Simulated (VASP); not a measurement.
# Sn2Te (R-3m) in VASP: single point with PBE

Aim: the single point of Sn2Te with PBE.

All numbers are computed with VASP 6.6.1; they aren't measurements. Logs are shortened: lines on timing, memory, paths and dates and some standing lists are left out, and cuts for length are marked.

## (1) The cell of the first run

The structure is trigonal, space group R-3m (No. 166). The conventional cell has a = 5.733 Å, b = 5.733 Å, c = 9.383 Å, α = 90.00°, β = 90.00°, γ = 120.00°. Sn (site symmetry 3m) has 4 Sn at 3.06 to 3.31 Å and 4 Te at 3.16 to 3.31 Å within 4.0 Å. Te (site symmetry -3m) has 8 Sn at 3.16 to 3.31 Å within 4.2 Å.

The cell was generated, and may not be a known phase.

## (2) Single point, PBE

Input file INCAR:

```
SYSTEM = Sn2Te
ALGO = Normal
EDIFF = 1E-6
ENCUT = 500
GGA = PE
GGA_COMPAT = .FALSE.
ISIF = 2
ISMEAR = 0
LASPH = .TRUE.
LCHARG = .FALSE.
LREAL = .FALSE.
LWAVE = .FALSE.
NBANDS = 24
NELM = 120
PREC = Accurate
SIGMA = 0.2
```

Input file KPOINTS:

```
k-points
0
G
  4 4 4
  0 0 0
```

Input file POSCAR:

```
Sn2Te
1.0
    2.8665441359      1.6550000285      3.1276258858
   -2.8665441359      1.6550000285      3.1276258858
    0.0000000000     -3.3100000570      3.1276258858
Sn Te
2 1
Direct
    0.8368319090      0.8368319090      0.8368319090
    0.1631680910      0.1631680910      0.1631680910
    0.5000000000      0.5000000000      0.5000000000
```

Potentials or basis: VASP PAW PBE potentials, release 64 (Sn_d, Te).

Run with:

```sh
$ cat potpaw_PBE.64/Sn_d/POTCAR potpaw_PBE.64/Te/POTCAR > POTCAR
$ mpirun -np 1 vasp_std > vasp.out
```

OUTCAR:

```text
SYSTEM = Sn2Te
   EDIFF = 1E-6
   ENCUT = 500
   GGA = PE
   ISIF = 2
   ISMEAR = 0
   LASPH = .TRUE.
   LREAL = .FALSE.
   NELM = 120
   PREC = Accurate

 ion  position               nearest neighbor table
   1  0.837  0.837  0.837-   2 3.06   3 3.16   3 3.31   3 3.31   3 3.31   2 3.31   2 3.31   2 3.31

   2  0.163  0.163  0.163-   1 3.06   3 3.16   3 3.31   3 3.31   3 3.31   1 3.31   1 3.31   1 3.31

   3  0.500  0.500  0.500-   1 3.16   2 3.16   2 3.31   1 3.31   2 3.31   2 3.31   1 3.31   1 3.31

  LATTYP: Found a trigonal (rhomboedric) cell.
 ALAT       =     4.5539152450
 COS(alpha) =     0.2075399554

  Lattice vectors:

 A1 = (   2.8665441359,   1.6550000285,   3.1276258858)
 A2 = (  -2.8665441359,   1.6550000285,   3.1276258858)
 A3 = (   0.0000000000,  -3.3100000570,   3.1276258858)

Analysis of symmetry for initial positions (statically):
=====================================================================
 Subroutine PRICEL returns:
 Original cell was already a primitive cell.

 Routine SETGRP: Setting up the symmetry group for a
 trigonal (rhombohedral) supercell.

 Subroutine GETGRP returns: Found 12 space group operations
 (whereof 12 operations were pure point group operations)
 out of a pool of 12 trial point group operations.

The static configuration has the point symmetry D_3d.

Analysis of symmetry for dynamics (positions and initial velocities):
=====================================================================
 Subroutine PRICEL returns:
 Original cell was already a primitive cell.

 Routine SETGRP: Setting up the symmetry group for a
 trigonal (rhombohedral) supercell.

 Subroutine GETGRP returns: Found 12 space group operations
 (whereof 12 operations were pure point group operations)
 out of a pool of 12 trial point group operations.

The dynamic configuration has the point symmetry D_3d.

 Subroutine INISYM returns: Found 12 space group operations
 (whereof 12 operations are pure point group operations),
 and found     1 'primitive' translations

----------------------------------------------------------------------------------------

                                     Primitive cell

  volume of cell :      89.0272

  direct lattice vectors                    reciprocal lattice vectors
     2.866544136  1.655000028  3.127625886     0.174426060  0.100704933  0.106577112
    -2.866544136  1.655000028  3.127625886    -0.174426060  0.100704933  0.106577112
     0.000000000 -3.310000057  3.127625886     0.000000000 -0.201409866  0.106577112

  length of vectors
     4.553915245  4.553915245  4.553915245     0.227869732  0.227869732  0.227869732

  position of ions in fractional coordinates (direct lattice)
     0.836831909  0.836831909  0.836831909
     0.163168091  0.163168091  0.163168091
     0.500000000  0.500000000  0.500000000

  ion indices of the primitive-cell ions
   primitive index   ion index
                 1           1
                 2           2
                 3           3

----------------------------------------------------------------------------------------

 KPOINTS: k-points

Automatic generation of k-mesh.
 Grid dimensions read from file:
 generate k-points for:    4    4    4

 Generating k-lattice:

  Cartesian coordinates                     Fractional coordinates (reciprocal lattice)
     0.043606515  0.025176233  0.026644278     0.250000000  0.000000000  0.000000000
    -0.043606515  0.025176233  0.026644278     0.000000000  0.250000000  0.000000000
     0.000000000 -0.050352466  0.026644278     0.000000000  0.000000000  0.250000000

  Length of vectors
     0.056967433  0.056967433  0.056967433

  Shift w.r.t. Gamma in fractional coordinates (k-lattice)
     0.000000000  0.000000000  0.000000000

 Subroutine IBZKPT returns following result:
 ===========================================

 Found     13 irreducible k-points:

 Following reciprocal coordinates:
            Coordinates               Weight
  0.000000  0.000000  0.000000      1.000000
  0.250000  0.000000 -0.000000      6.000000
  0.500000  0.000000 -0.000000      3.000000
  0.250000  0.250000 -0.000000      6.000000
  0.500000  0.250000 -0.000000     12.000000
 -0.250000  0.250000  0.000000      6.000000
  0.500000  0.500000 -0.000000      3.000000
  0.250000  0.250000  0.250000      2.000000
  0.500000  0.250000  0.250000      6.000000
 -0.250000  0.250000  0.250000      6.000000
  0.500000  0.500000  0.250000      6.000000
 -0.250000  0.500000  0.250000      6.000000
  0.500000  0.500000  0.500000      1.000000
   k-points           NKPTS =     13   k-points in BZ     NKDIM =     13   number of bands    NBANDS=     24
   number of dos      NEDOS =    301   number of ions     NIONS =      3
   total plane-waves  NPLWV =  46656
   dimension x,y,z NGX =    36 NGY =   36 NGZ =   36
   dimension x,y,z NGXF=    72 NGYF=   72 NGZF=   72
   ions per type =               2   1
   NGX,Y,Z   is equivalent  to a cutoff of  13.14, 13.14, 13.14 a.u.
   NGXF,Y,Z  is equivalent  to a cutoff of  26.28, 26.28, 26.28 a.u.
 SYSTEM =  Sn2Te
   PREC   = accura    normal or accurate (medium, high low for compatibility)
   ISTART =      0    job   : 0-new  1-cont  2-samecut
   ICHARG =      2    charge: 1-file 2-atom 10-const
   ISPIN  =      1    spin polarized calculation?
   LNONCOLLINEAR =      F non collinear calculations
   LSORBIT =      F    spin-orbit coupling
   LASPH  =      T    aspherical Exc in radial PAW
   ENCUT  =  500.0 eV  36.75 Ry    6.06 a.u.   8.30  8.30  8.30*2*pi/ulx,y,z
   NELM   =    120;   NELMIN=  2; NELMDL= -5     # of ELM steps
   EDIFF  = 0.1E-05   stopping-criterion for ELM
   LREAL  =      F    real-space projection
[... 7 lines left out ...]
   TEBEG  =    0.0;   TEEND  =   0.0 temperature during run
   PSTRESS=    0.0 pullay stress
   NELECT =      34.0000    total number of electrons
   NUPDOWN=      -1.0000    fix difference up-down
   EMIN   =  10.00;   EMAX   =-10.00  energy-range for DOS
   EFERMI =   0.00;   METHOD = LEGACY
   ISMEAR =     0;   SIGMA  =   0.20  broadening in eV -4-tet -1-fermi 0-gaus
   EFERMI_NEDOS =   21; number of points for ismear=-14 and -15
   IALGO  =     38    algorithm
   IMIX   =      4    mixing-type and parameters
     AMIX     =   0.40;   BMIX     =  1.00
     AMIX_MAG =   1.60;   BMIX_MAG =  1.00
  volume/ion in A,a.u.               =      29.68       200.26
  Fermi-wavevector in a.u.,A,eV,Ry     =   1.187755  2.244532 19.194585  1.410762
  Thomas-Fermi vector in A             =   2.323900
   LORBIT       =      0    0 simple, 1 ext, 2 COOP (PROOUT), +10 PAW based schemes
   GGA     = PE    functional components
   LHFCALC =     F    Hartree Fock is set to
   AEXX    =    0.0000 exact exchange contribution
   IVDW    =     0    specifies the selected vdW correction
   LEPSILON=     F    determine dielectric tensor
   LRPA    =     F    only Hartree local field effects (RPA)
 non-spin polarized calculation
 Gauss-broadening in eV      SIGMA  =   0.20
  energy-cutoff  :      500.00
  volume of cell :       89.03
 maximum number of plane-waves:      2286
 NGX is ok and might be reduce to    36

 number of electron      34.0000003 magnetization

 Free energy of the ion-electron system (eV)
  ---------------------------------------------------
  ext. energy  EPLUGINS =         0.00000000
  ---------------------------------------------------
  free energy    TOTEN  =       -10.83349148 eV

  energy without entropy =      -10.80503322  energy(sigma->0) =      -10.81926235

 E-fermi :   7.1549     XC(G=0):  -9.8501

 val. band max:        7.0523761004   @ k =   0.5000   0.2500   0.2500
 cond. band min:       7.2798303503   @ k =   0.5000   0.0000  -0.0000
 fundamental gap:      0.2274542500
 Fermi energy:         7.1548785554

 k-point     1 :       0.0000    0.0000    0.0000
  band No.  band energies     occupation
      1     -14.3893      2.00000
      2     -14.3389      2.00000
      3     -14.3389      2.00000
      4     -14.3170      2.00000
      5     -14.3170      2.00000
      6     -14.2818      2.00000
[... 16 lines left out ...]
     23      12.6199      0.00000
     24      12.6199      0.00000

 k-point     2 :       0.2500    0.0000   -0.0000
  band No.  band energies     occupation
      1     -14.3859      2.00000
      2     -14.3562      2.00000
      3     -14.3456      2.00000
      4     -14.3204      2.00000
      5     -14.3037      2.00000
      6     -14.2725      2.00000
[... 16 lines left out ...]
     23      11.3944      0.00000
     24      13.9764      0.00000

 k-point     3 :       0.5000    0.0000   -0.0000
  band No.  band energies     occupation
      1     -14.3805      2.00000
      2     -14.3685      2.00000
      3     -14.3534      2.00000
      4     -14.3237      2.00000
      5     -14.2852      2.00000
      6     -14.2635      2.00000
[... 16 lines left out ...]
     23      11.5593      0.00000
     24      16.0455      0.00000

 k-point     4 :       0.2500    0.2500   -0.0000
  band No.  band energies     occupation
      1     -14.3828      2.00000
      2     -14.3514      2.00000
      3     -14.3419      2.00000
      4     -14.3143      2.00000
      5     -14.3003      2.00000
      6     -14.2756      2.00000
[... 16 lines left out ...]
     23      11.6152      0.00000
     24      13.0180      0.00000

 k-point     5 :       0.5000    0.2500   -0.0000
  band No.  band energies     occupation
      1     -14.3795      2.00000
      2     -14.3731      2.00000
      3     -14.3273      2.00000
      4     -14.3144      2.00000
      5     -14.2864      2.00000
      6     -14.2832      2.00000
[... 154 lines left out ...]
 k-point    11 :       0.5000    0.5000    0.2500
  band No.  band energies     occupation
      1     -14.3638      2.00000
      2     -14.3494      2.00000
      3     -14.3198      2.00000
      4     -14.2945      2.00000
      5     -14.2865      2.00000
      6     -14.2740      2.00000
[... 16 lines left out ...]
     23      14.4697      0.00000
     24      16.0142      0.00000

 k-point    12 :      -0.2500    0.5000    0.2500
  band No.  band energies     occupation
      1     -14.3750      2.00000
      2     -14.3718      2.00000
      3     -14.3043      2.00000
      4     -14.3039      2.00000
      5     -14.3016      2.00000
      6     -14.2826      2.00000
[... 16 lines left out ...]
     23      13.6906      0.00000
     24      14.9926      0.00000

 k-point    13 :       0.5000    0.5000    0.5000
  band No.  band energies     occupation
      1     -14.3320      2.00000
      2     -14.3320      2.00000
      3     -14.3251      2.00000
      4     -14.2898      2.00000
      5     -14.2898      2.00000
      6     -14.2736      2.00000
[... 16 lines left out ...]
     23      15.9527      0.00000
     24      15.9527      0.00000

------------------------ aborting loop because EDIFF is reached ----------------------------------------

  FORCE on cell =-STRESS in cart. coord.  units (eV):
  Direction    XX          YY          ZZ          XY          YZ          ZX
  --------------------------------------------------------------------------------------
  -------------------------------------------------------------------------------------
  Total        0.0019273      0.0019273      0.0658347      0.0000000      0.0000000      0.0000000
  in kB        0.0346847      0.0346847      1.1847944      0.0000000      0.0000000      0.0000000
  external PRESSURE =       0.4180546 kB  Pullay stress =       0.0000000 kB

 VOLUME and BASIS-vectors are now :
 -----------------------------------------------------------------------------
  energy-cutoff  :      500.00
  volume of cell :       89.03
      direct lattice vectors                 reciprocal lattice vectors
     2.866544136  1.655000028  3.127625886     0.174426060  0.100704933  0.106577112
    -2.866544136  1.655000028  3.127625886    -0.174426060  0.100704933  0.106577112
     0.000000000 -3.310000057  3.127625886     0.000000000 -0.201409866  0.106577112

 POSITION                                       TOTAL-FORCE (eV/Angst)
 -----------------------------------------------------------------------------------
      0.00000      0.00000      7.85189         0.000000      0.000000     -0.019021
      0.00000      0.00000      1.53099         0.000000     -0.000000      0.019021
      0.00000      0.00000      4.69144        -0.000000      0.000000     -0.000000
 -----------------------------------------------------------------------------------
    total drift:                               -0.000000      0.000000     -0.000000

  FREE ENERGIE OF THE ION-ELECTRON SYSTEM (eV)
  ---------------------------------------------------
  free  energy   TOTEN  =       -10.8334914756 eV

  energy  without entropy=      -10.8050332228  energy(sigma->0) =      -10.81926235
```

Wall time 47 s (1 thread of Intel Xeon 8481C, shared host); peak memory 0.21 GiB.

Results:

```
Free energy            : -10.8335 eV
Pressure               : 0.0 GPa
Largest force          : 0.019 eV/Å
Band gap on the k mesh : zero (bands 17 and 18 overlap by 3.14 eV)
```

Forces on the atoms (eV/Å):
```
Sn   0.000  0.000 -0.019
Sn   0.000  0.000  0.019
Te   0.000  0.000  0.000
```

Stress tensor (GPa, compression positive):
```
0.00 0.00 0.00
0.00 0.00 0.00
0.00 0.00 0.12
```

Caveat: spin-orbit coupling is left out, which moves the levels of the heavy elements.

The gap in the log of VASP goes by the Fermi energy; the results here count the filled bands.